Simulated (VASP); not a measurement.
SiS2:

```
CELL_PARAMETERS angstrom
0.00000 2.94697 2.94697
2.94697 0.00000 2.94697
2.94697 2.94697 0.00000
ATOMIC_POSITIONS crystal
Si 0.00000 0.00000 0.00000
S 0.25000 0.25000 0.25000
S 0.75000 0.75000 0.75000
```

Base run:

| Item | Value |
| --- | --- |
| Program | VASP 6.6.1 |
| Functional | PBE |
| Dispersion | D3(BJ) |
| Potentials or basis | VASP PAW PBE potentials, release 64 (Si, S) |
| Cutoff | 500 eV |
| k mesh | 6 × 6 × 6 |
| Occupations | fermi-dirac, width 0.02 eV |
| Spin | no spin polarisation |

Its results: band gap on the k mesh zero (bands 8 and 9 overlap by 2.55 eV); pressure -3.1 GPa.

Question: The run is repeated on the same cell with these changes: dispersion from D3(BJ) to none. What comes out?

Answer: Band gap on the k mesh zero (bands 8 and 9 overlap by 2.55 eV); pressure 0.5 GPa.

Dispersion adds attraction, which lowers the pressure at fixed volume and, as a term added to the energy, leaves the levels alone.

Caveats: the cell stands under tension (at least some runs).

Wall time of the runs with 3 atoms in the input: PBE+D3(BJ) single point, 22 s; PBE single point, 23 s. They ran on one MPI rank of Intel Xeon 8259CL. Launch command: `mpirun -np 1 vasp_std > vasp.out`. The times give a sense of scale, and aren't a controlled comparison. The hosts were shared with other jobs, which can slow a run.
